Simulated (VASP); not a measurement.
# Fe4Co (R3m) in VASP: single point with PBE

Aim: the single point of Fe4Co with PBE.

Everything below comes from runs of VASP 6.6.1. Logs are shortened: lines on timing, memory, paths and dates and some standing lists are left out, and cuts for length are marked.

## (1) The cell of the first run

The structure is trigonal, space group R3m (No. 160). Conventional cell: a = 4.022 Å, b = 4.022 Å, c = 12.164 Å, α = 90.00°, β = 90.00°, γ = 120.00°. Fe (site symmetry 3m) has 11 Fe at 2.40 to 2.85 Å and 3 Co at 2.48 Å within 3.2 Å. Within 3.2 Å of Fe (site symmetry 3m) lie 10 Fe at 2.40 to 2.85 Å and 4 Co at 2.53 to 2.78 Å. Within 3.1 Å of Fe (site symmetry 3m) lie 11 Fe at 2.35 to 2.88 Å and 3 Co at 2.42 Å. Within 3.1 Å of Fe (site symmetry 3m) lie 10 Fe at 2.35 to 2.88 Å and 4 Co at 2.39 to 2.86 Å. Co (site symmetry 3m) has 14 Fe at 2.39 to 2.86 Å within 3.2 Å.

## (2) Single point, PBE, collinear spin, ferrimagnetic start

Contents of INCAR:

```
SYSTEM = Fe4Co
PREC = Accurate ; ENCUT = 520
EDIFF = 1E-6 ; ISMEAR = 0
SIGMA = 0.1 ; LREAL = .False.
LASPH = .True. ; NELM = 150
ALGO = Normal ; ISIF = 2
LWAVE = .False. ; LCHARG = .False.
ISPIN = 2 ; MAGMOM = -2.41 -2.41 2.26 2.26 0.97
LORBIT = 11 ; LMAXMIX = 4
GGA = PE ; NBANDS = 32
```

Contents of KPOINTS:

```
Automatic mesh
0
Gamma
  12 12 12
  0 0 0
```

Contents of POSCAR:

```
Fe4Co
1.0
    2.0112361521      1.1611877339      4.0546162842
   -2.0112361521      1.1611877339      4.0546162842
    0.0000000000     -2.3223754677      4.0546162842
Fe Co
4 1
Direct
    0.8997681175      0.8997681175      0.8997681175
    0.7027849352      0.7027849352      0.7027849352
    0.1050339977      0.1050339977      0.1050339977
    0.2980182324      0.2980182324      0.2980182324
    0.4943947174      0.4943947174      0.4943947174
```

Potentials or basis: VASP PAW PBE potentials, release 64 (Fe, Co).

Run with:

```sh
cat potpaw_PBE.64/Fe/POTCAR potpaw_PBE.64/Co/POTCAR > POTCAR
mpirun -np 1 vasp_std > vasp.out
```

OUTCAR:

```text
SYSTEM = Fe4Co
   PREC = Accurate
   ENCUT = 520
   EDIFF = 1E-6
   ISMEAR = 0
   LREAL = .False.
   LASPH = .True.
   NELM = 150
   ISIF = 2
   ISPIN = 2
   LORBIT = 11
   GGA = PE

 ion  position               nearest neighbor table
   1  0.900  0.900  0.900-   2 2.40   4 2.45   4 2.45   4 2.45   5 2.48   5 2.48   5 2.48   3 2.50
                             3 2.80   3 2.80   3 2.80   2 2.85   2 2.85   2 2.85
   2  0.703  0.703  0.703-   1 2.40   3 2.47   3 2.47   3 2.47   4 2.48   4 2.48   4 2.48   5 2.53
                             5 2.78   5 2.78   5 2.78   1 2.85   1 2.85   1 2.85
   3  0.105  0.105  0.105-   4 2.35   5 2.42   5 2.42   5 2.42   2 2.47   2 2.47   2 2.47   1 2.50
                             1 2.80   1 2.80   1 2.80   4 2.88   4 2.88   4 2.88
   4  0.298  0.298  0.298-   3 2.35   5 2.39   1 2.45   1 2.45   1 2.45   2 2.48   2 2.48   2 2.48
                             5 2.86   5 2.86   5 2.86   3 2.88   3 2.88   3 2.88
   5  0.494  0.494  0.494-   4 2.39   3 2.42   3 2.42   3 2.42   1 2.48   1 2.48   1 2.48   2 2.53
                             2 2.78   2 2.78   2 2.78   4 2.86   4 2.86   4 2.86

  LATTYP: Found a trigonal (rhomboedric) cell.
 ALAT       =     4.6726160793
 COS(alpha) =     0.6294592884

  Lattice vectors:

 A1 = (   2.0112361521,   1.1611877339,   4.0546162842)
 A2 = (  -2.0112361521,   1.1611877339,   4.0546162842)
 A3 = (   0.0000000000,  -2.3223754677,   4.0546162842)

Analysis of symmetry for initial positions (statically):
=====================================================================
 Subroutine PRICEL returns:
 Original cell was already a primitive cell.

 Routine SETGRP: Setting up the symmetry group for a
 trigonal (rhombohedral) supercell.

 Subroutine GETGRP returns: Found  6 space group operations
 (whereof  6 operations were pure point group operations)
 out of a pool of 12 trial point group operations.

The static configuration has the point symmetry C_3v.

Analysis of symmetry for dynamics (positions and initial velocities):
=====================================================================
 Subroutine PRICEL returns:
 Original cell was already a primitive cell.

 Routine SETGRP: Setting up the symmetry group for a
 trigonal (rhombohedral) supercell.

 Subroutine GETGRP returns: Found  6 space group operations
 (whereof  6 operations were pure point group operations)
 out of a pool of 12 trial point group operations.

The dynamic configuration has the point symmetry C_3v.

Analysis of structural, dynamic, and magnetic symmetry:
=====================================================================
 Subroutine PRICEL returns:
 Original cell was already a primitive cell.

 Routine SETGRP: Setting up the symmetry group for a
 trigonal (rhombohedral) supercell.

 Subroutine GETGRP returns: Found  6 space group operations
 (whereof  6 operations were pure point group operations)
 out of a pool of 12 trial point group operations.

The overall configuration has the point symmetry C_3v.

 Subroutine INISYM returns: Found  6 space group operations
 (whereof  6 operations are pure point group operations),
 and found     1 'primitive' translations

----------------------------------------------------------------------------------------

                                     Primitive cell

  volume of cell :      56.8155

  direct lattice vectors                    reciprocal lattice vectors
     2.011236152  1.161187734  4.054616284     0.248603328  0.143531198  0.082210821
    -2.011236152  1.161187734  4.054616284    -0.248603328  0.143531198  0.082210821
     0.000000000 -2.322375468  4.054616284     0.000000000 -0.287062396  0.082210821

  length of vectors
     4.672616079  4.672616079  4.672616079     0.298602476  0.298602476  0.298602476

  position of ions in fractional coordinates (direct lattice)
     0.899768118  0.899768118  0.899768118
     0.702784935  0.702784935  0.702784935
     0.105033998  0.105033998  0.105033998
     0.298018232  0.298018232  0.298018232
     0.494394717  0.494394717  0.494394717

  ion indices of the primitive-cell ions
   primitive index   ion index
[... 34 lines left out ...]
  0.000000  0.000000  0.000000      1.000000
  0.083333  0.000000  0.000000      6.000000
  0.166667  0.000000  0.000000      6.000000
  0.250000  0.000000  0.000000      6.000000
  0.333333  0.000000  0.000000      6.000000
  0.416667  0.000000  0.000000      6.000000
[... 16 lines left out ...]
  0.500000  0.166667  0.000000     12.000000
 -0.416667  0.166667  0.000000     12.000000
 [... further k-points ...]
   k-points           NKPTS =    189   k-points in BZ     NKDIM =    189   number of bands    NBANDS=     32
   number of dos      NEDOS =    301   number of ions     NIONS =      5
   total plane-waves  NPLWV =  46656
   dimension x,y,z NGX =    36 NGY =   36 NGZ =   36
   dimension x,y,z NGXF=    72 NGYF=   72 NGZF=   72
   ions per type =               4   1
   NGX,Y,Z   is equivalent  to a cutoff of  12.81, 12.81, 12.81 a.u.
   NGXF,Y,Z  is equivalent  to a cutoff of  25.62, 25.62, 25.62 a.u.
 SYSTEM =  Fe4Co
   PREC   = accura    normal or accurate (medium, high low for compatibility)
   ISTART =      0    job   : 0-new  1-cont  2-samecut
   ICHARG =      2    charge: 1-file 2-atom 10-const
   ISPIN  =      2    spin polarized calculation?
   LNONCOLLINEAR =      F non collinear calculations
   LSORBIT =      F    spin-orbit coupling
   LASPH  =      T    aspherical Exc in radial PAW
   ENCUT  =  520.0 eV  38.22 Ry    6.18 a.u.   8.69  8.69  8.69*2*pi/ulx,y,z
   NELM   =    150;   NELMIN=  2; NELMDL= -5     # of ELM steps
   EDIFF  = 0.1E-05   stopping-criterion for ELM
   LREAL  =      F    real-space projection
   EDIFFG = 0.1E-04   stopping-criterion for IOM
   NSW    =      0    number of steps for IOM
   IBRION =     -1    ionic relax: 0-MD 1-quasi-New 2-CG
   NFREE  =      0    steps in history (QN), initial steepest desc. (CG)
   ISIF   =      2    stress and relaxation
   ISYM   =      2    0-nonsym 1-usesym 2-fastsym
   POTIM  = 0.5000    time-step for ionic-motion
   TEBEG  =    0.0;   TEEND  =   0.0 temperature during run
   PSTRESS=    0.0 pullay stress
   NELECT =      41.0000    total number of electrons
   NUPDOWN=      -1.0000    fix difference up-down
   EMIN   =  10.00;   EMAX   =-10.00  energy-range for DOS
   EFERMI =   0.00;   METHOD = LEGACY
   ISMEAR =     0;   SIGMA  =   0.10  broadening in eV -4-tet -1-fermi 0-gaus
   EFERMI_NEDOS =   21; number of points for ismear=-14 and -15
   IALGO  =     38    algorithm
   IMIX   =      4    mixing-type and parameters
     AMIX     =   0.40;   BMIX     =  1.00
     AMIX_MAG =   1.60;   BMIX_MAG =  1.00
  volume/ion in A,a.u.               =      11.36        76.68
  Fermi-wavevector in a.u.,A,eV,Ry     =   1.468410  2.774892 29.337254  2.156227
  Thomas-Fermi vector in A             =   2.583911
   LORBIT       =     11    0 simple, 1 ext, 2 COOP (PROOUT), +10 PAW based schemes
   GGA     = PE    functional components
   LHFCALC =     F    Hartree Fock is set to
   AEXX    =    0.0000 exact exchange contribution
   IVDW    =     0    specifies the selected vdW correction
   LEPSILON=     F    determine dielectric tensor
   LRPA    =     F    only Hartree local field effects (RPA)
 spin polarized calculation
 Gauss-broadening in eV      SIGMA  =   0.10
  energy-cutoff  :      520.00
  volume of cell :       56.82
 maximum number of plane-waves:      1554
   NGX = 17   NGY = 17   NGZ = 17

 number of electron      41.0000007 magnetization       0.5186483

 Free energy of the ion-electron system (eV)
  ---------------------------------------------------
  ext. energy  EPLUGINS =         0.00000000
  ---------------------------------------------------
  free energy    TOTEN  =       -38.60809490 eV

  energy without entropy =      -38.56740670  energy(sigma->0) =      -38.58775080

 E-fermi :   6.8889     XC(G=0): -13.1247

 val. band max:        6.8885695474   @ k =   0.4167   0.4167   0.2500
 cond. band min:       6.8895727591   @ k =   0.4167   0.0000   0.0000
 fundamental gap:      0.0010032117
 Fermi energy:         6.8888540937

 spin component 1

 k-point     1 :       0.0000    0.0000    0.0000
  band No.  band energies     occupation
      1      -1.8204      1.00000
      2       3.0376      1.00000
      3       3.0376      1.00000
      4       3.2104      1.00000
      5       3.2104      1.00000
      6       3.4273      1.00000
[... 829 lines left out ...]
     31      14.7350      0.00000
     32      16.0404      0.00000

 [... further k-points ...]

 spin component 2

 k-point     1 :       0.0000    0.0000    0.0000
  band No.  band energies     occupation
      1      -1.8315      1.00000
      2       3.0922      1.00000
      3       3.0922      1.00000
      4       3.2746      1.00000
      5       3.2746      1.00000
      6       3.3781      1.00000
[... 829 lines left out ...]
     31      14.7716      0.00000
     32      16.0683      0.00000

 [... further k-points ...]

------------------------ aborting loop because EDIFF is reached ----------------------------------------

  FORCE on cell =-STRESS in cart. coord.  units (eV):
  Direction    XX          YY          ZZ          XY          YZ          ZX
  --------------------------------------------------------------------------------------
  -------------------------------------------------------------------------------------
  Total       -0.1264680     -0.1264680     -0.1802712      0.0000000     -0.0000000      0.0000000
  in kB       -3.5663550     -3.5663550     -5.0835897      0.0000000     -0.0000000      0.0000000
  external PRESSURE =      -4.0720999 kB  Pullay stress =       0.0000000 kB

 VOLUME and BASIS-vectors are now :
 -----------------------------------------------------------------------------
  energy-cutoff  :      520.00
  volume of cell :       56.82
      direct lattice vectors                 reciprocal lattice vectors
     2.011236152  1.161187734  4.054616284     0.248603328  0.143531198  0.082210821
    -2.011236152  1.161187734  4.054616284    -0.248603328  0.143531198  0.082210821
     0.000000000 -2.322375468  4.054616284     0.000000000 -0.287062396  0.082210821

 POSITION                                       TOTAL-FORCE (eV/Angst)
 -----------------------------------------------------------------------------------
      0.00000      0.00000     10.94464         0.000000      0.000000      0.004313
      0.00000      0.00000      8.54857         0.000000     -0.000000     -0.011748
      0.00000      0.00000      1.27762         0.000000      0.000000      0.019066
      0.00000      0.00000      3.62505         0.000000     -0.000000     -0.004722
      0.00000      0.00000      6.01374         0.000000     -0.000000     -0.006909
 -----------------------------------------------------------------------------------
    total drift:                                0.000000      0.000000     -0.000122

  FREE ENERGIE OF THE ION-ELECTRON SYSTEM (eV)
  ---------------------------------------------------
  free  energy   TOTEN  =       -38.6080949042 eV

  energy  without entropy=      -38.5674066950  energy(sigma->0) =      -38.58775080

 total charge

# of ion       s       p       d       tot
------------------------------------------
    1        0.487   0.542   6.188   7.217
    2        0.484   0.535   6.191   7.210
    3        0.498   0.559   6.206   7.263
    4        0.496   0.551   6.214   7.262
    5        0.492   0.533   7.283   8.307
--------------------------------------------------
tot          2.457   2.721  32.082  37.259

 magnetization (x)

# of ion       s       p       d       tot
------------------------------------------
    1       -0.025  -0.036  -2.174  -2.236
    2       -0.026  -0.031  -2.224  -2.282
    3        0.019   0.021   2.105   2.145
    4        0.029   0.020   2.013   2.062
    5        0.003  -0.001   0.842   0.844
--------------------------------------------------
tot         -0.000  -0.027   0.562   0.534
```

Wall time 38 min (1 thread of Oxide Virtual Turin-like, shared host); peak memory 0.58 GiB.

Results:

| Item | Value |
| --- | --- |
| Free energy | -38.6081 eV |
| Pressure | -0.4 GPa |
| Largest force | 0.019 eV/Å |
| Net moment | 0.52 μB per cell |
| Site moments | Fe -2.24, -2.28, +2.15, +2.06; Co +0.84 μB |
| Valence electrons inside the program's atomic spheres | Fe 7.22, 7.21, 7.26 (each value once); Co 8.31 |

Forces on the atoms (eV/Å):
```
Fe   0.000  0.000  0.004
Fe   0.000  0.000 -0.012
Fe   0.000  0.000  0.019
Fe   0.000  0.000 -0.005
Co   0.000  0.000 -0.007
```

Levels at points of the mesh, in eV from the Fermi level:
Spin up:
| k point | band 17 | band 18 | band 19 | band 20 | band 21 | band 22 | band 23 | band 24 | band 25 | band 26 |
| --- | --- | --- | --- | --- | --- | --- | --- | --- | --- | --- |
| (0.00, 0.00, 0.00) | -1.18 | -1.10 | -0.07 | -0.07 | -0.01 | -0.01 | 0.81 | 0.81 | 0.89 | 0.89 |
| (0.50, 0.00, 0.00) | -0.79 | -0.64 | -0.33 | -0.30 | -0.25 | 0.24 | 0.26 | 0.35 | 0.43 | 0.93 |
| (0.50, 0.50, 0.00) | -0.92 | -0.61 | -0.47 | -0.33 | 0.06 | 0.13 | 0.47 | 0.75 | 0.88 | 0.98 |
| (0.50, 0.50, 0.50) | -0.98 | -0.98 | -0.47 | -0.43 | 0.25 | 0.25 | 0.83 | 0.83 | 1.22 | 1.29 |
Spin down:
```tsv
k point	band 16	band 17	band 18	band 19	band 20	band 21	band 22	band 23	band 24	band 25
(0.00, 0.00, 0.00)	-1.38	-0.67	-0.67	-0.18	-0.18	0.27	0.27	0.77	0.77	0.93
(0.50, 0.00, 0.00)	-0.99	-0.65	-0.49	-0.28	-0.12	0.13	0.21	0.37	0.49	0.53
(0.50, 0.50, 0.00)	-1.07	-0.91	-0.35	-0.23	-0.10	0.11	0.31	0.45	0.87	0.99
(0.50, 0.50, 0.50)	-1.09	-0.61	-0.55	-0.55	-0.29	0.47	0.47	0.88	0.88	1.24
```
